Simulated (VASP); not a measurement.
# K (R-3m) in VASP: single point with PBE

Aim: the single point of K with PBE.

Program: VASP 6.6.1. These are calculated values, not measurements. Logs are shortened: lines on timing, memory, paths and dates and some standing lists are left out, and cuts for length are marked.

## 1. The cell of the first run

The structure is trigonal, space group R-3m (No. 166). Conventional cell: a = 8.926 Å, b = 8.926 Å, c = 46.666 Å, α = 90.00°, β = 90.00°, γ = 120.00°. K (site symmetry m) has 7 K at 4.35 to 4.56 Å within 5.7 Å. Within 5.8 Å of K (site symmetry m) lie 8 K at 4.41 to 4.56 Å.

## 2. Single point, PBE

Contents of INCAR:

```
ALGO = Normal
EDIFF = 1E-6
ENCUT = 500
GGA = PE
GGA_COMPAT = False
ISIF = 2
ISMEAR = 0
KPAR = 4
LASPH = True
LCHARG = False
LREAL = False
LWAVE = False
NBANDS = 66
NELM = 120
PREC = Accurate
SIGMA = 0.1
```

Contents of KPOINTS:

```
k-points
0
Gamma
  6 6 6
```

Contents of POSCAR:

```
K
1.0
    4.4627631625      2.5765775134     15.5552159176
   -4.4627631625      2.5765775134     15.5552159176
    0.0000000000     -5.1531550262     15.5552159177
K
12
Direct
    0.0475678185      0.5446083546      0.0475678185
    0.0475678185      0.0475678185      0.5446083546
    0.5446083546      0.0475678185      0.0475678185
    0.9524321815      0.4553916454      0.9524321815
    0.4553916454      0.9524321815      0.9524321815
    0.9524321815      0.9524321815      0.4553916454
    0.2086103257      0.7025323711      0.2086103257
    0.2086103257      0.2086103257      0.7025323711
    0.7025323711      0.2086103257      0.2086103257
    0.7913896743      0.2974676289      0.7913896743
    0.2974676289      0.7913896743      0.7913896743
    0.7913896743      0.7913896743      0.2974676289
```

Potentials or basis: VASP PAW PBE potentials, release 64 (K_sv).

Command:

```bash
$ cat potpaw_PBE.64/K_sv/POTCAR > POTCAR
$ mpirun -np 4 vasp_std > vasp.out
```

OUTCAR:

```text
EDIFF = 1E-6
   ENCUT = 500
   GGA = PE
   ISIF = 2
   ISMEAR = 0
   LASPH = True
   LREAL = False
   NELM = 120
   PREC = Accurate

 ion  position               nearest neighbor table
   1  0.048  0.545  0.048-
   2  0.048  0.048  0.545-
   3  0.545  0.048  0.048-
   4  0.952  0.455  0.952-
   5  0.455  0.952  0.952-
   6  0.952  0.952  0.455-
   7  0.209  0.703  0.209-
   8  0.209  0.209  0.703-
   9  0.703  0.209  0.209-
  10  0.791  0.297  0.791-
  11  0.297  0.791  0.791-
  12  0.791  0.791  0.297-

  LATTYP: Found a trigonal (rhomboedric) cell.
 ALAT       =    16.3865722154
 COS(alpha) =     0.8516589180

  Lattice vectors:

 A1 = (   4.4627631625,   2.5765775134,  15.5552159176)
 A2 = (  -4.4627631625,   2.5765775134,  15.5552159176)
 A3 = (   0.0000000000,  -5.1531550262,  15.5552159177)

Analysis of symmetry for initial positions (statically):
=====================================================================
 Subroutine PRICEL returns:
 Original cell was already a primitive cell.

 Routine SETGRP: Setting up the symmetry group for a
 trigonal (rhombohedral) supercell.

 Subroutine GETGRP returns: Found 12 space group operations
 (whereof 12 operations were pure point group operations)
 out of a pool of 12 trial point group operations.

The static configuration has the point symmetry D_3d.

Analysis of symmetry for dynamics (positions and initial velocities):
=====================================================================
 Subroutine PRICEL returns:
 Original cell was already a primitive cell.

 Routine SETGRP: Setting up the symmetry group for a
 trigonal (rhombohedral) supercell.

 Subroutine GETGRP returns: Found 12 space group operations
 (whereof 12 operations were pure point group operations)
 out of a pool of 12 trial point group operations.

The dynamic configuration has the point symmetry D_3d.

 Subroutine INISYM returns: Found 12 space group operations
 (whereof 12 operations are pure point group operations),
 and found     1 'primitive' translations

----------------------------------------------------------------------------------------

                                     Primitive cell

  volume of cell :    1073.1844

  direct lattice vectors                    reciprocal lattice vectors
     4.462763162  2.576577513 15.555215918     0.112038211  0.064685291  0.021429039
    -4.462763162  2.576577513 15.555215918    -0.112038211  0.064685291  0.021429039
     0.000000000 -5.153155026 15.555215918     0.000000000 -0.129370582  0.021429039

  length of vectors
    16.386572215 16.386572215 16.386572215     0.131133334  0.131133334  0.131133334

  position of ions in fractional coordinates (direct lattice)
     0.047567818  0.544608355  0.047567818
     0.047567818  0.047567818  0.544608355
     0.544608355  0.047567818  0.047567818
     0.952432182  0.455391645  0.952432182
     0.455391645  0.952432182  0.952432182
     0.952432182  0.952432182  0.455391645
     0.208610326  0.702532371  0.208610326
     0.208610326  0.208610326  0.702532371
     0.702532371  0.208610326  0.208610326
     0.791389674  0.297467629  0.791389674
     0.297467629  0.791389674  0.791389674
     0.791389674  0.791389674  0.297467629

  ion indices of the primitive-cell ions
   primitive index   ion index
                 1           1
                 2           2
                 3           3
                 4           4
                 5           5
                 6           6
                 7           7
                 8           8
                 9           9
                10          10
                11          11
                12          12

----------------------------------------------------------------------------------------

 KPOINTS: k-points

Automatic generation of k-mesh.
 Grid dimensions read from file:
 generate k-points for:    6    6    6

 Generating k-lattice:

  Cartesian coordinates                     Fractional coordinates (reciprocal lattice)
     0.018673035  0.010780882  0.003571507     0.166666667  0.000000000  0.000000000
    -0.018673035  0.010780882  0.003571507     0.000000000  0.166666667  0.000000000
     0.000000000 -0.021561764  0.003571507    -0.000000000 -0.000000000  0.166666667

  Length of vectors
     0.021855556  0.021855556  0.021855556

  Shift w.r.t. Gamma in fractional coordinates (k-lattice)
     0.000000000  0.000000000  0.000000000

 Subroutine IBZKPT returns following result:
 ===========================================

 Found     32 irreducible k-points:

 Following reciprocal coordinates:
            Coordinates               Weight
  0.000000  0.000000  0.000000      1.000000
  0.166667  0.000000  0.000000      6.000000
  0.333333  0.000000  0.000000      6.000000
  0.500000  0.000000  0.000000      3.000000
  0.166667  0.166667  0.000000      6.000000
  0.333333  0.166667  0.000000     12.000000
[... 16 lines left out ...]
  0.500000  0.500000  0.166667      6.000000
 -0.333333  0.500000  0.166667     12.000000
 [... further k-points ...]
   k-points           NKPTS =     32   k-points in BZ     NKDIM =     32   number of bands    NBANDS=     66
   number of dos      NEDOS =    301   number of ions     NIONS =     12
   total plane-waves  NPLWV = ******
   dimension x,y,z NGX =   120 NGY =  120 NGZ =  120
   dimension x,y,z NGXF=   240 NGYF=  240 NGZF=  240
   ions per type =              12
   NGX,Y,Z   is equivalent  to a cutoff of  12.17, 12.17, 12.17 a.u.
   NGXF,Y,Z  is equivalent  to a cutoff of  24.35, 24.35, 24.35 a.u.
 SYSTEM =  unknown system
   PREC   = accura    normal or accurate (medium, high low for compatibility)
   ISTART =      0    job   : 0-new  1-cont  2-samecut
   ICHARG =      2    charge: 1-file 2-atom 10-const
   ISPIN  =      1    spin polarized calculation?
   LNONCOLLINEAR =      F non collinear calculations
   LSORBIT =      F    spin-orbit coupling
   LASPH  =      T    aspherical Exc in radial PAW
   ENCUT  =  500.0 eV  36.75 Ry    6.06 a.u.  29.88 29.88 29.88*2*pi/ulx,y,z
   NELM   =    120;   NELMIN=  2; NELMDL= -5     # of ELM steps
   EDIFF  = 0.1E-05   stopping-criterion for ELM
   LREAL  =      F    real-space projection
   EDIFFG = 0.1E-04   stopping-criterion for IOM
   NSW    =      0    number of steps for IOM
   IBRION =     -1    ionic relax: 0-MD 1-quasi-New 2-CG
   NFREE  =      0    steps in history (QN), initial steepest desc. (CG)
   ISIF   =      2    stress and relaxation
   ISYM   =      2    0-nonsym 1-usesym 2-fastsym
   POTIM  = 0.5000    time-step for ionic-motion
   TEBEG  =    0.0;   TEEND  =   0.0 temperature during run
   PSTRESS=    0.0 pullay stress
   NELECT =     108.0000    total number of electrons
   NUPDOWN=      -1.0000    fix difference up-down
   EMIN   =  10.00;   EMAX   =-10.00  energy-range for DOS
   EFERMI =   0.00;   METHOD = LEGACY
   ISMEAR =     0;   SIGMA  =   0.10  broadening in eV -4-tet -1-fermi 0-gaus
   EFERMI_NEDOS =   21; number of points for ismear=-14 and -15
   IALGO  =     38    algorithm
   IMIX   =      4    mixing-type and parameters
     AMIX     =   0.40;   BMIX     =  1.00
     AMIX_MAG =   1.60;   BMIX_MAG =  1.00
  volume/ion in A,a.u.               =      89.43       603.52
  Fermi-wavevector in a.u.,A,eV,Ry     =   0.761479  1.438987  7.889343  0.579850
  Thomas-Fermi vector in A             =   1.860728
   LORBIT       =      0    0 simple, 1 ext, 2 COOP (PROOUT), +10 PAW based schemes
   GGA     = PE    functional components
   LHFCALC =     F    Hartree Fock is set to
   AEXX    =    0.0000 exact exchange contribution
   IVDW    =     0    specifies the selected vdW correction
   LEPSILON=     F    determine dielectric tensor
   LRPA    =     F    only Hartree local field effects (RPA)
 non-spin polarized calculation
 Gauss-broadening in eV      SIGMA  =   0.10
  energy-cutoff  :      500.00
  volume of cell :     1073.18
 maximum number of plane-waves:     27283
   NGX = 59   NGY = 59   NGZ = 59

 number of electron     108.0000000 magnetization

 Free energy of the ion-electron system (eV)
  ---------------------------------------------------
  ext. energy  EPLUGINS =         0.00000000
  ---------------------------------------------------
  free energy    TOTEN  =       -11.10652632 eV

  energy without entropy =      -11.06072106  energy(sigma->0) =      -11.08362369

 E-fermi :  -0.4643     XC(G=0):  -5.1239

 val. band max:       -0.4684607916   @ k =  -0.3333   0.3333   0.3333
 cond. band min:      -0.4520810028   @ k =   0.3333   0.3333   0.1667
 fundamental gap:      0.0163797889
 Fermi energy:        -0.4642569873

 k-point     1 :       0.0000    0.0000    0.0000
  band No.  band energies     occupation
      1     -32.8365      2.00000
      2     -32.8347      2.00000
      3     -32.8327      2.00000
      4     -32.8327      2.00000
      5     -32.8309      2.00000
      6     -32.8309      2.00000
[... 58 lines left out ...]
     65       0.6455      0.00000
     66       0.6455      0.00000

 k-point     2 :       0.1667    0.0000    0.0000
  band No.  band energies     occupation
      1     -32.8363      2.00000
      2     -32.8345      2.00000
      3     -32.8329      2.00000
      4     -32.8327      2.00000
      5     -32.8311      2.00000
      6     -32.8309      2.00000
[... 58 lines left out ...]
     65       0.9277      0.00000
     66       1.0220      0.00000

 k-point     3 :       0.3333    0.0000    0.0000
  band No.  band energies     occupation
      1     -32.8357      2.00000
      2     -32.8339      2.00000
      3     -32.8334      2.00000
      4     -32.8327      2.00000
      5     -32.8317      2.00000
      6     -32.8309      2.00000
[... 1438 lines left out ...]
     65       1.1702      0.00000
     66       1.2121      0.00000

 k-point    24 :      -0.3333    0.5000    0.1667
  band No.  band energies     occupation
      1     -32.8352      2.00000
      2     -32.8340      2.00000
      3     -32.8334      2.00000
      4     -32.8327      2.00000
      5     -32.8321      2.00000
      6     -32.8309      2.00000
[... 58 lines left out ...]
     65       1.2146      0.00000
     66       1.3294      0.00000

 [... further k-points ...]

------------------------ aborting loop because EDIFF is reached ----------------------------------------

  FORCE on cell =-STRESS in cart. coord.  units (eV):
  Direction    XX          YY          ZZ          XY          YZ          ZX
  --------------------------------------------------------------------------------------
  -------------------------------------------------------------------------------------
  Total       -0.0013442     -0.0013442     -0.0809149      0.0000000     -0.0000000     -0.0000000
  in kB       -0.0020068     -0.0020068     -0.1207994      0.0000000     -0.0000000     -0.0000000
  external PRESSURE =      -0.0416043 kB  Pullay stress =       0.0000000 kB

 VOLUME and BASIS-vectors are now :
 -----------------------------------------------------------------------------
  energy-cutoff  :      500.00
  volume of cell :     1073.18
      direct lattice vectors                 reciprocal lattice vectors
     4.462763162  2.576577513 15.555215918     0.112038211  0.064685291  0.021429039
    -4.462763162  2.576577513 15.555215918    -0.112038211  0.064685291  0.021429039
     0.000000000 -5.153155026 15.555215918     0.000000000 -0.129370582  0.021429039

 POSITION                                       TOTAL-FORCE (eV/Angst)
 -----------------------------------------------------------------------------------
     -2.21817      1.28066      9.95136         0.002897     -0.001673      0.000390
      0.00000     -2.56133      9.95136         0.000000      0.003345      0.000390
      2.21817      1.28066      9.95136        -0.002897     -0.001673      0.000390
      2.21817     -1.28066     36.71429        -0.002897      0.001673     -0.000390
     -2.21817     -1.28066     36.71429         0.002897      0.001673     -0.000390
      0.00000      2.56133     36.71429         0.000000     -0.003345     -0.000390
     -2.20426      1.27263     17.41800         0.003890     -0.002246     -0.001564
      0.00000     -2.54526     17.41800         0.000000      0.004491     -0.001564
      2.20426      1.27263     17.41800        -0.003890     -0.002246     -0.001564
      2.20426     -1.27263     29.24765        -0.003890      0.002246      0.001564
     -2.20426     -1.27263     29.24765         0.003890      0.002246      0.001564
      0.00000      2.54526     29.24765         0.000000     -0.004491      0.001564
 -----------------------------------------------------------------------------------
    total drift:                                0.000000      0.000000     -0.000000

  FREE ENERGIE OF THE ION-ELECTRON SYSTEM (eV)
  ---------------------------------------------------
  free  energy   TOTEN  =       -11.1065263191 eV

  energy  without entropy=      -11.0607210626  energy(sigma->0) =      -11.08362369
```

Wall time 51 min (4 MPI ranks of Intel Xeon Platinum 8488C (Sapphire Rapids), shared host); peak memory 3.2 GiB.

Results:

```yaml
Free_energy: -11.1065 eV
Pressure: 0.0 GPa
Largest_force: 0.005 eV/Å
Band_gap_on_the_k_mesh: zero (bands 54 and 55 overlap by 0.78 eV)
```

Forces in eV/Å, atoms in the order of the input:
```
K    0.003 -0.002  0.000
K    0.000  0.003  0.000
K   -0.003 -0.002  0.000
K   -0.003  0.002  0.000
K    0.003  0.002  0.000
K    0.000 -0.003  0.000
K    0.004 -0.002 -0.002
K    0.000  0.004 -0.002
K   -0.004 -0.002 -0.002
K   -0.004  0.002  0.002
K    0.004  0.002  0.002
K    0.000 -0.004  0.002
```

Levels at points of the mesh, in eV from the Fermi level:
```
           k point  band 51  band 52  band 53  band 54  band 55  band 56  band 57  band 58
(0.00, 0.00, 0.00)    -1.23     0.42     0.54     0.57     0.61     0.61     0.62     0.66
(0.50, 0.00, 0.00)    -0.89    -0.81    -0.38    -0.30     0.14     0.19     0.24     0.40
(0.50, 0.50, 0.00)    -0.99    -0.80    -0.22    -0.13     0.02     0.10     0.50     0.53
(0.50, 0.50, 0.50)    -0.50    -0.45     0.47     0.49     0.49     0.77     0.79     0.82
```
